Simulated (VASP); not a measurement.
# W (Im-3m) in VASP: relaxation of cell and atoms with PBEsol

Aim: the relaxation of cell and atoms of W with PBEsol.

Everything below comes from runs of VASP 6.6.1. Logs are shortened: lines on timing, memory, paths and dates and some standing lists are left out, and cuts for length are marked.

## Step 1: The cell of the first run

It takes space group Im-3m (No. 229, cubic). Conventional cell: a = 3.154 Å, b = 3.154 Å, c = 3.154 Å, α = 90.00°, β = 90.00°, γ = 90.00°. W (site symmetry m-3m) has 14 W at 2.73 to 3.15 Å within 3.6 Å.

## Step 2: Relaxation of cell and atoms, PBEsol

INCAR reads:

```
PREC = Accurate
ENCUT = 600
EDIFF = 1E-7
ISMEAR = 0
SIGMA = 0.1
LREAL = F
LASPH = T
NELM = 100
ALGO = Fast
ISIF = 3
LWAVE = F
LCHARG = F
GGA = PS
IBRION = 2
NSW = 80
EDIFFG = -0.015
```

KPOINTS reads:

```
regular mesh
0
Gamma
  14 14 14
```

POSCAR reads:

```
W
1.0
    0.0000000000      0.0000000000     -3.1543677052
   -3.1543677052      0.0000000000      0.0000000000
    1.5771838526      4.7315515579      1.5771838526
W
3
Direct
    0.6666666667      0.6666666667      0.3333333333
    0.0000000000      0.0000000000      0.0000000000
    0.3333333333      0.3333333333      0.6666666667
```

Potentials or basis: VASP PAW PBE potentials, release 64 (W_sv).

Launch:

```console
$ cat potpaw_PBE.64/W_sv/POTCAR > POTCAR
$ mpirun -np 1 vasp_std > vasp.out
```

OUTCAR:

```text
PREC = Accurate
   ENCUT = 600
   EDIFF = 1E-7
   ISMEAR = 0
   LREAL = F
   LASPH = T
   NELM = 100
   ISIF = 3
   GGA = PS
   IBRION = 2
   NSW = 80
   EDIFFG = -0.015

 ion  position               nearest neighbor table
   1  0.667  0.667  0.333-   2 2.73   3 2.73   2 2.73   2 2.73   2 2.73   3 2.73   3 2.73   3 2.73
                             3 3.15   2 3.15
   2  0.000  0.000  0.000-   1 2.73   3 2.73   1 2.73   1 2.73   3 2.73   3 2.73   1 2.73   3 2.73
                             1 3.15   3 3.15
   3  0.333  0.333  0.667-   2 2.73   1 2.73   2 2.73   2 2.73   2 2.73   1 2.73   1 2.73   1 2.73
                             1 3.15   2 3.15

  LATTYP: Found a body centered tetragonal cell.
 ALAT       =     3.1543677052
 C/A-ratio  =     3.0000000001

  Lattice vectors:

 A1 = (   1.5771838526,  -4.7315515579,  -1.5771838526)
 A2 = (  -1.5771838526,  -4.7315515579,   1.5771838526)
 A3 = (  -1.5771838526,   4.7315515579,  -1.5771838526)

Analysis of symmetry for initial positions (statically):
=====================================================================
 Subroutine PRICEL returns following result:

  LATTYP: Found a body centered cubic cell.
 ALAT       =     3.1543677054

  Lattice vectors:

 A1 = (  -1.5771838529,  -1.5771838529,   1.5771838523)
 A2 = (   1.5771838524,   1.5771838525,   1.5771838524)
 A3 = (  -1.5771838523,   1.5771838529,  -1.5771838523)

   3 primitive cells build up your supercell.

 Routine SETGRP: Setting up the symmetry group for a
 body centered tetragonal supercell.

 Subroutine GETGRP returns: Found 16 space group operations
 (whereof 16 operations were pure point group operations)
 out of a pool of 16 trial point group operations.

The static configuration has the point symmetry D_4h.

Analysis of symmetry for dynamics (positions and initial velocities):
=====================================================================
 Subroutine PRICEL returns following result:

  LATTYP: Found a body centered cubic cell.
 ALAT       =     3.1543677054

  Lattice vectors:

 A1 = (  -1.5771838529,  -1.5771838529,   1.5771838523)
 A2 = (   1.5771838524,   1.5771838525,   1.5771838524)
 A3 = (  -1.5771838523,   1.5771838529,  -1.5771838523)

   3 primitive cells build up your supercell.

 Routine SETGRP: Setting up the symmetry group for a
 body centered tetragonal supercell.

 Subroutine GETGRP returns: Found 16 space group operations
 (whereof 16 operations were pure point group operations)
 out of a pool of 16 trial point group operations.

The dynamic configuration has the point symmetry D_4h.

 Subroutine INISYM returns: Found 16 space group operations
 (whereof 16 operations are pure point group operations),
 and found     3 'primitive' translations

----------------------------------------------------------------------------------------

                                     Primitive cell

  volume of cell :      15.6930

  direct lattice vectors                    reciprocal lattice vectors
    -1.577183853 -1.577183853  1.577183852    -0.317020745  0.000000000  0.317020745
     1.577183852  1.577183852  1.577183852     0.000000000  0.317020745  0.317020745
    -1.577183852  1.577183853 -1.577183852    -0.317020745  0.317020745  0.000000000

  length of vectors
     2.731762566  2.731762565  2.731762565     0.448335037  0.448335037  0.448335037

  position of ions in fractional coordinates (direct lattice)
     0.000000000  1.000000000  1.000000000

  ion indices of the primitive-cell ions
   primitive index   ion index
                 1           1

----------------------------------------------------------------------------------------

 KPOINTS: regular mesh

Automatic generation of k-mesh.
 Grid dimensions read from file:
 generate k-points for:   14   14   14

 Generating k-lattice:

  Cartesian coordinates                     Fractional coordinates (reciprocal lattice)
     0.000000000  0.007548113 -0.022644339     0.071428571  0.000000000  0.000000000
    -0.022644339  0.007548113  0.000000000     0.000000000  0.071428571  0.000000000
     0.000000000  0.015096226  0.000000000     0.000000000  0.000000000  0.071428571

  Length of vectors
     0.023869229  0.023869229  0.015096226

  Shift w.r.t. Gamma in fractional coordinates (k-lattice)
     0.000000000  0.000000000  0.000000000

 Subroutine IBZKPT returns following result:
 ===========================================

 Found    244 irreducible k-points:

 Following reciprocal coordinates:
            Coordinates               Weight
  0.000000  0.000000  0.000000      1.000000
  0.071429  0.000000  0.000000      8.000000
  0.142857  0.000000  0.000000      8.000000
  0.214286  0.000000  0.000000      8.000000
  0.285714  0.000000  0.000000      8.000000
  0.357143  0.000000  0.000000      8.000000
[... 16 lines left out ...]
  0.214286  0.142857  0.000000     16.000000
  0.285714  0.142857  0.000000     16.000000
 [... further k-points ...]
   k-points           NKPTS =    244   k-points in BZ     NKDIM =    244   number of bands    NBANDS=     25
   number of dos      NEDOS =    301   number of ions     NIONS =      3
   total plane-waves  NPLWV =  32928
   dimension x,y,z NGX =    28 NGY =   28 NGZ =   42
   dimension x,y,z NGXF=    56 NGYF=   56 NGZF=   84
   ions per type =               3
   NGX,Y,Z   is equivalent  to a cutoff of  14.76, 14.76, 13.35 a.u.
   NGXF,Y,Z  is equivalent  to a cutoff of  29.51, 29.51, 26.70 a.u.
 SYSTEM =  unknown system
   PREC   = accura    normal or accurate (medium, high low for compatibility)
   ISTART =      0    job   : 0-new  1-cont  2-samecut
   ICHARG =      2    charge: 1-file 2-atom 10-const
   ISPIN  =      1    spin polarized calculation?
   LNONCOLLINEAR =      F non collinear calculations
   LSORBIT =      F    spin-orbit coupling
   LASPH  =      T    aspherical Exc in radial PAW
   ENCUT  =  600.0 eV  44.10 Ry    6.64 a.u.   6.30  6.30 10.45*2*pi/ulx,y,z
   NELM   =    100;   NELMIN=  2; NELMDL= -5     # of ELM steps
   EDIFF  = 0.1E-06   stopping-criterion for ELM
   LREAL  =      F    real-space projection
   EDIFFG = -.1E-01   stopping-criterion for IOM
   NSW    =     80    number of steps for IOM
   IBRION =      2    ionic relax: 0-MD 1-quasi-New 2-CG
   NFREE  =      1    steps in history (QN), initial steepest desc. (CG)
   ISIF   =      3    stress and relaxation
   ISYM   =      2    0-nonsym 1-usesym 2-fastsym
   POTIM  = 0.5000    time-step for ionic-motion
   TEBEG  =    0.0;   TEEND  =   0.0 temperature during run
   PSTRESS=    0.0 pullay stress
   NELECT =      42.0000    total number of electrons
   NUPDOWN=      -1.0000    fix difference up-down
   EMIN   =  10.00;   EMAX   =-10.00  energy-range for DOS
   EFERMI =   0.00;   METHOD = LEGACY
   ISMEAR =     0;   SIGMA  =   0.10  broadening in eV -4-tet -1-fermi 0-gaus
   EFERMI_NEDOS =   21; number of points for ismear=-14 and -15
   IALGO  =     68    algorithm
   IMIX   =      4    mixing-type and parameters
     AMIX     =   0.40;   BMIX     =  1.00
     AMIX_MAG =   1.60;   BMIX_MAG =  1.00
  volume/ion in A,a.u.               =      15.69       105.90
  Fermi-wavevector in a.u.,A,eV,Ry     =   1.575972  2.978155 33.792627  2.483688
  Thomas-Fermi vector in A             =   2.676875
   LORBIT       =      0    0 simple, 1 ext, 2 COOP (PROOUT), +10 PAW based schemes
   GGA     = PS    functional components
   LHFCALC =     F    Hartree Fock is set to
   AEXX    =    0.0000 exact exchange contribution
   IVDW    =     0    specifies the selected vdW correction
   LEPSILON=     F    determine dielectric tensor
   LRPA    =     F    only Hartree local field effects (RPA)
 conjugate gradient relaxation of ions
 non-spin polarized calculation
 RMM-DIIS sequential band-by-band and
 Gauss-broadening in eV      SIGMA  =   0.10
  energy-cutoff  :      600.00
  volume of cell :       47.08
 maximum number of plane-waves:      1596
 NGX is ok and might be reduce to    28
   NGX = 13   NGY = 13   NGZ = 21

--------------------------------------- Ionic step        1  -------------------------------------------

 number of electron      42.0000000 magnetization

 Free energy of the ion-electron system (eV)
  ---------------------------------------------------
  ext. energy  EPLUGINS =         0.00000000
  ---------------------------------------------------
  free energy    TOTEN  =       -41.41744104 eV

  energy without entropy =      -41.40983242  energy(sigma->0) =      -41.41363673

------------------------ aborting loop because EDIFF is reached ----------------------------------------

  FORCE on cell =-STRESS in cart. coord.  units (eV):
  Direction    XX          YY          ZZ          XY          YZ          ZX
  --------------------------------------------------------------------------------------
  -------------------------------------------------------------------------------------
  Total        0.1767848      0.3028058      0.1767848     -0.0000000     -0.0000000      0.0000000
  in kB        6.0162686     10.3049653      6.0162686     -0.0000000     -0.0000000      0.0000000
  external PRESSURE =       7.4458342 kB  Pullay stress =       0.0000000 kB
[... 59 lines left out ...]
  energy  without entropy=      -41.4068913740  energy(sigma->0) =      -41.41060114

--------------------------------------- Ionic step        3  -------------------------------------------

 number of electron      42.0000000 magnetization

 Free energy of the ion-electron system (eV)
  ---------------------------------------------------
  ext. energy  EPLUGINS =         0.00000000
  ---------------------------------------------------
  free energy    TOTEN  =       -41.41768123 eV

  energy without entropy =      -41.41011584  energy(sigma->0) =      -41.41389854

 E-fermi :  11.4360     XC(G=0): -13.8055

 val. band max:       11.4152676129   @ k =   0.1429   0.0000   0.2143
 cond. band min:      11.4366467577   @ k =   0.2857   0.0000   0.0000
 fundamental gap:      0.0213791448
 Fermi energy:        11.4359689670

 k-point     1 :       0.0000    0.0000    0.0000
  band No.  band energies     occupation
      1     -62.7516      2.00000
      2     -62.5629      2.00000
      3     -62.5629      2.00000
      4     -27.1785      2.00000
      5     -27.1785      2.00000
      6     -26.9887      2.00000
[... 661 lines left out ...]
     24      13.1116      0.00000
     25      13.2352      0.00000

 [... further k-points ...]

------------------------ aborting loop because EDIFF is reached ----------------------------------------

  FORCE on cell =-STRESS in cart. coord.  units (eV):
  Direction    XX          YY          ZZ          XY          YZ          ZX
  --------------------------------------------------------------------------------------
  -------------------------------------------------------------------------------------
  Total       -0.0413539      0.0419287     -0.0413539      0.0000000     -0.0000000      0.0000000
  in kB       -1.4041512      1.4236668     -1.4041512      0.0000000     -0.0000000      0.0000000
  external PRESSURE =      -0.4615452 kB  Pullay stress =       0.0000000 kB
[... 18 lines left out ...]
  FREE ENERGIE OF THE ION-ELECTRON SYSTEM (eV)
  ---------------------------------------------------
  free  energy   TOTEN  =       -41.4176812338 eV

  energy  without entropy=      -41.4101158382  energy(sigma->0) =      -41.41389854

 reached required accuracy - stopping structural energy minimisation
```

Wall time 22 min (1 thread of Intel Xeon 8259CL, shared host); peak memory 0.4 GiB.

What came out:

| Property | Result |
| --- | --- |
| Free energy | -41.4177 eV |
| Relaxed volume | 15.73 Å³/atom |
| Relaxed cell | a = 3.156 Å, b = 3.156 Å, c = 5.236 Å, α = 107.54°, β = 107.54°, γ = 90.00° |
| Space group after relaxing (to 0.1 Å) | Im-3m (No. 229) |
| Energy gained by relaxing | 0.1 meV/atom |
| Ionic steps | 3 |
| Pressure after relaxing | 0.0 GPa |
| Band gap on the k mesh | zero (bands 21 and 22 overlap by 2.41 eV) |

The path:
```
step  energy change (eV)  largest force (eV/Å)  pressure (GPa)  volume (Å³)
   1              0.0000                0.0000            0.74        47.08
   2              0.0031                0.0000           -2.68        47.58
   3             -0.0002                0.0000           -0.05        47.19
```

Final structure:
```cif
data_structure
_symmetry_space_group_name_H-M 'P 1'
_symmetry_Int_Tables_number 1
_cell_length_a 3.1563
_cell_length_b 3.1563
_cell_length_c 5.2360
_cell_angle_alpha 107.542
_cell_angle_beta 107.542
_cell_angle_gamma 90.000
_cell_volume 47.19
loop_
_atom_site_label
_atom_site_type_symbol
_atom_site_fract_x
_atom_site_fract_y
_atom_site_fract_z
_atom_site_occupancy
W1 W 0.66667 0.66667 0.33333 1
W2 W 0.00000 0.00000 0.00000 1
W3 W 0.33333 0.33333 0.66667 1
```

Levels at points of the mesh, in eV from the Fermi level:
```tsv
k point	band 17	band 18	band 19	band 20	band 21	band 22	band 23	band 24	band 25
(0.00, 0.00, 0.00)	-4.57	-1.30	-1.30	-1.29	0.88	0.88	0.88	0.88	2.20
(0.50, 0.00, 0.00)	-2.80	-2.80	-1.91	-1.91	0.31	0.31	0.67	2.10	3.05
(0.50, 0.50, 0.00)	-3.60	-3.60	-1.86	-1.86	0.68	2.11	2.94	2.94	3.11
(0.00, 0.00, 0.50)	-1.25	-1.25	-1.25	-1.25	-0.84	-0.84	-0.08	-0.08	3.28
```

Caveat: the PAW data sets were made with another functional, which shifts forces and pressure a little; spin-orbit coupling is left out, which moves the levels of the heavy elements.
